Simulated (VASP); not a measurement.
# Li2Pt (P-3m1) in VASP: a series of runs

Li2Pt is run at these levels: LDA; tasks: single point.

Program: VASP 6.6.1. These are calculated values, not measurements. Logs are shortened: lines on timing, memory, paths and dates and some standing lists are left out, and cuts for length are marked.

## (1) The cell of the first run

It takes space group P-3m1 (No. 164, trigonal). The conventional cell has a = 2.651 Å, b = 2.651 Å, c = 6.203 Å, α = 90.00°, β = 90.00°, γ = 120.00°. Pt (site symmetry -3m) has 6 Li at 2.50 Å and 6 Pt at 2.65 Å within 3.3 Å. Within 3.3 Å of Li (site symmetry 3m) lie 3 Pt at 2.50 Å and 9 Li at 2.65 to 2.73 Å.

## (2) Single point, LDA

Input file INCAR:

```
SYSTEM = Li2Pt
ALGO     = Normal         ! electronic algorithm
EDIFF    = 1E-6           ! SCF threshold, eV
ENCUT    = 750            ! plane-wave cutoff, eV
GGA      = CA             ! functional
GGA_COMPAT= .FALSE.      
ISIF     = 2              ! what is computed and relaxed
ISMEAR   = 0              ! smearing method
LASPH    = .TRUE.         ! aspherical terms in the spheres
LCHARG   = .FALSE.        ! write CHGCAR
LREAL    = .FALSE.        ! projectors in reciprocal space
LWAVE    = .FALSE.        ! write WAVECAR
NBANDS   = 15             ! bands
NELM     = 120            ! most SCF steps
PREC     = Accurate       ! precision mode
SIGMA    = 0.1            ! smearing width, eV
```

Input file KPOINTS:

```
k-points
0
G
  9 9 5
  0 0 0
```

Input file POSCAR:

```
Li2Pt
1.0
    2.6512116226      0.0000000000      0.0000000000
   -1.3256058113      2.2960166160      0.0000000000
    0.0000000000      0.0000000000      6.2034892616
Pt Li
1 2
Direct
    0.0000000000      0.0000000000      0.0000000000
    0.3333333333      0.6666666667      0.3182556991
    0.6666666667      0.3333333333      0.6817443009
```

Potentials or basis: VASP PAW LDA potentials, release 64 (Pt, Li_sv).

On the command line:

```
cat potpaw_LDA.64/Pt/POTCAR potpaw_LDA.64/Li_sv/POTCAR > POTCAR
mpirun -np 1 vasp_std > vasp.out
```

OUTCAR:

```text
SYSTEM = Li2Pt
   EDIFF = 1E-6
   ENCUT = 750
   GGA = CA
   ISIF = 2
   ISMEAR = 0
   LASPH = .TRUE.
   LREAL = .FALSE.
   NELM = 120
   PREC = Accurate

 ion  position               nearest neighbor table
   1  0.000  0.000  0.000-   2 2.50   3 2.50   3 2.50   2 2.50   3 2.50   2 2.50
   2  0.333  0.667  0.318-   1 2.50   1 2.50   1 2.50
   3  0.667  0.333  0.682-   1 2.50   1 2.50   1 2.50

  LATTYP: Found a hexagonal cell.
 ALAT       =     2.6512116226
 C/A-ratio  =     2.3398695180

  Lattice vectors:

 A1 = (   2.6512116226,   0.0000000000,   0.0000000000)
 A2 = (  -1.3256058113,   2.2960166160,   0.0000000000)
 A3 = (   0.0000000000,   0.0000000000,   6.2034892616)

Analysis of symmetry for initial positions (statically):
=====================================================================
 Subroutine PRICEL returns:
 Original cell was already a primitive cell.

 Routine SETGRP: Setting up the symmetry group for a
 hexagonal supercell.

 Subroutine GETGRP returns: Found 12 space group operations
 (whereof 12 operations were pure point group operations)
 out of a pool of 24 trial point group operations.

The static configuration has the point symmetry D_3d.

Analysis of symmetry for dynamics (positions and initial velocities):
=====================================================================
 Subroutine PRICEL returns:
 Original cell was already a primitive cell.

 Routine SETGRP: Setting up the symmetry group for a
 hexagonal supercell.

 Subroutine GETGRP returns: Found 12 space group operations
 (whereof 12 operations were pure point group operations)
 out of a pool of 24 trial point group operations.

The dynamic configuration has the point symmetry D_3d.

 Subroutine INISYM returns: Found 12 space group operations
 (whereof 12 operations are pure point group operations),
 and found     1 'primitive' translations

----------------------------------------------------------------------------------------

                                     Primitive cell

  volume of cell :      37.7620

  direct lattice vectors                    reciprocal lattice vectors
     2.651211623  0.000000000  0.000000000     0.377186035  0.217768459  0.000000000
    -1.325605811  2.296016616  0.000000000     0.000000000  0.435536918  0.000000000
     0.000000000  0.000000000  6.203489262     0.000000000  0.000000000  0.161199602

  length of vectors
     2.651211623  2.651211623  6.203489262     0.435536918  0.435536918  0.161199602

  position of ions in fractional coordinates (direct lattice)
     0.000000000  0.000000000  0.000000000
     0.333333333  0.666666667  0.318255699
     0.666666667  0.333333333  0.681744301

  ion indices of the primitive-cell ions
   primitive index   ion index
                 1           1
                 2           2
                 3           3

----------------------------------------------------------------------------------------

 KPOINTS: k-points

Automatic generation of k-mesh.
 Grid dimensions read from file:
 generate k-points for:    9    9    5

 Generating k-lattice:

  Cartesian coordinates                     Fractional coordinates (reciprocal lattice)
     0.041909559  0.024196495  0.000000000     0.111111111  0.000000000  0.000000000
     0.000000000  0.048392991  0.000000000     0.000000000  0.111111111  0.000000000
     0.000000000  0.000000000  0.032239920     0.000000000  0.000000000  0.200000000

  Length of vectors
     0.048392991  0.048392991  0.032239920

  Shift w.r.t. Gamma in fractional coordinates (k-lattice)
     0.000000000  0.000000000  0.000000000

 Subroutine IBZKPT returns following result:
 ===========================================

 Found     50 irreducible k-points:

 Following reciprocal coordinates:
            Coordinates               Weight
  0.000000  0.000000  0.000000      1.000000
  0.111111  0.000000  0.000000      6.000000
  0.222222  0.000000  0.000000      6.000000
  0.333333  0.000000  0.000000      6.000000
  0.444444  0.000000  0.000000      6.000000
  0.111111  0.111111  0.000000      6.000000
[... 16 lines left out ...]
  0.222222  0.111111  0.200000     12.000000
 -0.111111  0.333333  0.200000     12.000000
 [... further k-points ...]
   k-points           NKPTS =     50   k-points in BZ     NKDIM =     50   number of bands    NBANDS=     15
   number of dos      NEDOS =    301   number of ions     NIONS =      3
   total plane-waves  NPLWV =  32256
   dimension x,y,z NGX =    24 NGY =   24 NGZ =   56
   dimension x,y,z NGXF=    48 NGYF=   48 NGZF=  112
   ions per type =               1   2
   NGX,Y,Z   is equivalent  to a cutoff of  15.05, 15.05, 15.01 a.u.
   NGXF,Y,Z  is equivalent  to a cutoff of  30.10, 30.10, 30.01 a.u.
 SYSTEM =  Li2Pt
   PREC   = accura    normal or accurate (medium, high low for compatibility)
   ISTART =      0    job   : 0-new  1-cont  2-samecut
   ICHARG =      2    charge: 1-file 2-atom 10-const
   ISPIN  =      1    spin polarized calculation?
   LNONCOLLINEAR =      F non collinear calculations
   LSORBIT =      F    spin-orbit coupling
   LASPH  =      T    aspherical Exc in radial PAW
   ENCUT  =  750.0 eV  55.12 Ry    7.42 a.u.   5.92  5.92 13.85*2*pi/ulx,y,z
   NELM   =    120;   NELMIN=  2; NELMDL= -5     # of ELM steps
   EDIFF  = 0.1E-05   stopping-criterion for ELM
   LREAL  =      F    real-space projection
   EDIFFG = 0.1E-04   stopping-criterion for IOM
   NSW    =      0    number of steps for IOM
   IBRION =     -1    ionic relax: 0-MD 1-quasi-New 2-CG
   NFREE  =      0    steps in history (QN), initial steepest desc. (CG)
   ISIF   =      2    stress and relaxation
   ISYM   =      2    0-nonsym 1-usesym 2-fastsym
   POTIM  = 0.5000    time-step for ionic-motion
   TEBEG  =    0.0;   TEEND  =   0.0 temperature during run
   PSTRESS=    0.0 pullay stress
   NELECT =      16.0000    total number of electrons
   NUPDOWN=      -1.0000    fix difference up-down
   EMIN   =  10.00;   EMAX   =-10.00  energy-range for DOS
   EFERMI =   0.00;   METHOD = LEGACY
   ISMEAR =     0;   SIGMA  =   0.10  broadening in eV -4-tet -1-fermi 0-gaus
   EFERMI_NEDOS =   21; number of points for ismear=-14 and -15
   IALGO  =     38    algorithm
   IMIX   =      4    mixing-type and parameters
     AMIX     =   0.40;   BMIX     =  1.00
     AMIX_MAG =   1.60;   BMIX_MAG =  1.00
  volume/ion in A,a.u.               =      12.59        84.94
  Fermi-wavevector in a.u.,A,eV,Ry     =   1.229598  2.323603 20.570788  1.511910
  Thomas-Fermi vector in A             =   2.364479
   LORBIT       =      0    0 simple, 1 ext, 2 COOP (PROOUT), +10 PAW based schemes
   GGA     = CA    functional components
   LHFCALC =     F    Hartree Fock is set to
   AEXX    =    0.0000 exact exchange contribution
   IVDW    =     0    specifies the selected vdW correction
   LEPSILON=     F    determine dielectric tensor
   LRPA    =     F    only Hartree local field effects (RPA)
 non-spin polarized calculation
 Gauss-broadening in eV      SIGMA  =   0.10
  energy-cutoff  :      750.00
  volume of cell :       37.76
 maximum number of plane-waves:      1782
   NGX = 11   NGY = 11   NGZ = 27

 number of electron      15.9999998 magnetization

 Free energy of the ion-electron system (eV)
  ---------------------------------------------------
  ext. energy  EPLUGINS =         0.00000000
  ---------------------------------------------------
  free energy    TOTEN  =       -12.71601271 eV

  energy without entropy =      -12.71271691  energy(sigma->0) =      -12.71436481

 E-fermi :   6.1558     XC(G=0): -10.6578

 val. band max:        6.1086087981   @ k =   0.2222   0.1111   0.0000
 cond. band min:       6.3017099799   @ k =  -0.1111   0.4444   0.2000
 fundamental gap:      0.1931011818
 Fermi energy:         6.1558357306

 k-point     1 :       0.0000    0.0000    0.0000
  band No.  band energies     occupation
      1     -38.6273      2.00000
      2     -38.5866      2.00000
      3      -2.9692      2.00000
      4       1.1073      2.00000
      5       2.1721      2.00000
      6       2.1721      2.00000
      7       4.2666      2.00000
      8       4.4433      2.00000
      9       4.9604      2.00000
     10       4.9604      2.00000
     11      14.4730      0.00000
     12      18.3319      0.00000
     13      21.7599      0.00000
     14      23.3754      0.00000
     15      23.3852      0.00000

 k-point     2 :       0.1111    0.0000    0.0000
  band No.  band energies     occupation
      1     -38.6182      2.00000
      2     -38.5800      2.00000
      3      -2.4425      2.00000
      4       1.2561      2.00000
      5       1.8914      2.00000
      6       2.5682      2.00000
      7       3.2860      2.00000
      8       4.5288      2.00000
      9       4.8459      2.00000
     10       6.0162      1.95172
     11      14.8277      0.00000
     12      18.2132      0.00000
     13      20.8939      0.00000
     14      21.6498      0.00000
     15      22.5856      0.00000

 k-point     3 :       0.2222    0.0000    0.0000
  band No.  band energies     occupation
      1     -38.5950      2.00000
      2     -38.5638      2.00000
      3      -1.2234      2.00000
      4       1.3959      2.00000
      5       1.8742      2.00000
      6       2.0506      2.00000
      7       3.6728      2.00000
      8       4.5677      2.00000
      9       5.2947      2.00000
     10       7.0334      0.00000
     11      15.3470      0.00000
     12      17.6108      0.00000
     13      18.0270      0.00000
     14      19.7268      0.00000
     15      20.6329      0.00000

 k-point     4 :       0.3333    0.0000    0.0000
  band No.  band energies     occupation
      1     -38.5677      2.00000
      2     -38.5461      2.00000
      3      -0.8403      2.00000
      4       1.0713      2.00000
      5       2.0840      2.00000
      6       3.2608      2.00000
      7       4.2633      2.00000
      8       5.1904      2.00000
      9       6.4886      0.00000
     10       7.7714      0.00000
     11      13.4166      0.00000
     12      16.7178      0.00000
     13      17.3450      0.00000
     14      18.2408      0.00000
     15      18.4713      0.00000
[... 307 lines left out ...]
 k-point    22 :       0.1111    0.1111    0.2000
  band No.  band energies     occupation
      1     -38.6016      2.00000
      2     -38.5691      2.00000
      3      -1.4872      2.00000
      4       1.4180      2.00000
      5       1.6087      2.00000
      6       2.3415      2.00000
      7       3.4387      2.00000
      8       4.5241      2.00000
      9       4.6999      2.00000
     10       7.4745      0.00000
     11      14.2537      0.00000
     12      18.6040      0.00000
     13      19.1184      0.00000
     14      19.5837      0.00000
     15      21.3637      0.00000

 k-point    23 :       0.2222    0.1111    0.2000
  band No.  band energies     occupation
      1     -38.5765      2.00000
      2     -38.5520      2.00000
      3      -0.3401      2.00000
      4       1.3493      2.00000
      5       1.4801      2.00000
      6       2.1466      2.00000
      7       4.1153      2.00000
      8       5.0695      2.00000
      9       5.5953      2.00000
     10       8.3291      0.00000
     11      14.6805      0.00000
     12      15.7068      0.00000
     13      17.0460      0.00000
     14      19.1203      0.00000
     15      19.3236      0.00000

 k-point    24 :      -0.1111    0.3333    0.2000
  band No.  band energies     occupation
      1     -38.5767      2.00000
      2     -38.5517      2.00000
      3      -0.3347      2.00000
      4       1.3384      2.00000
      5       1.4815      2.00000
      6       2.1593      2.00000
      7       4.1026      2.00000
      8       5.0459      2.00000
      9       5.4870      2.00000
     10       8.7286      0.00000
     11      13.8201      0.00000
     12      15.8352      0.00000
     13      17.4645      0.00000
     14      18.3753      0.00000
     15      20.3870      0.00000

 [... further k-points ...]

------------------------ aborting loop because EDIFF is reached ----------------------------------------

  FORCE on cell =-STRESS in cart. coord.  units (eV):
  Direction    XX          YY          ZZ          XY          YZ          ZX
  --------------------------------------------------------------------------------------
  -------------------------------------------------------------------------------------
  Total        2.4138278      2.4138278      2.3670430      0.0000000     -0.0000000      0.0000000
  in kB      102.4144893    102.4144893    100.4294926      0.0000000     -0.0000000      0.0000000
  external PRESSURE =     101.7528237 kB  Pullay stress =       0.0000000 kB

 VOLUME and BASIS-vectors are now :
 -----------------------------------------------------------------------------
  energy-cutoff  :      750.00
  volume of cell :       37.76
      direct lattice vectors                 reciprocal lattice vectors
     2.651211623  0.000000000  0.000000000     0.377186035  0.217768459  0.000000000
    -1.325605811  2.296016616  0.000000000     0.000000000  0.435536918  0.000000000
     0.000000000  0.000000000  6.203489262     0.000000000  0.000000000  0.161199602

 POSITION                                       TOTAL-FORCE (eV/Angst)
 -----------------------------------------------------------------------------------
      0.00000      0.00000      0.00000         0.000000      0.000000      0.000000
     -0.00000      1.53068      1.97430         0.000000     -0.000000      0.010452
      1.32561      0.76534      4.22919        -0.000000      0.000000     -0.010452
 -----------------------------------------------------------------------------------
    total drift:                                0.000000      0.000000      0.000000

  FREE ENERGIE OF THE ION-ELECTRON SYSTEM (eV)
  ---------------------------------------------------
  free  energy   TOTEN  =       -12.7160127073 eV

  energy  without entropy=      -12.7127169074  energy(sigma->0) =      -12.71436481
```

Wall time 43 s (1 thread of Intel Xeon 8481C, shared host); peak memory 0.18 GiB.

Results:

| Property | Result |
| --- | --- |
| Free energy | -12.7160 eV |
| Pressure | 10.2 GPa |
| Largest force | 0.010 eV/Å |
| Band gap on the k mesh | zero (bands 8 and 9 overlap by 4.44 eV) |

Forces in eV/Å, atoms in the order of the input:
```
Pt   0.000  0.000  0.000
Li   0.000  0.000  0.010
Li   0.000  0.000 -0.010
```

Caveat: the cell stands under pressure; spin-orbit coupling is left out, which moves the levels of the heavy elements.

(Continued in part 2 of 2.)

The gap in the log of VASP goes by the Fermi energy; the results here count the filled bands.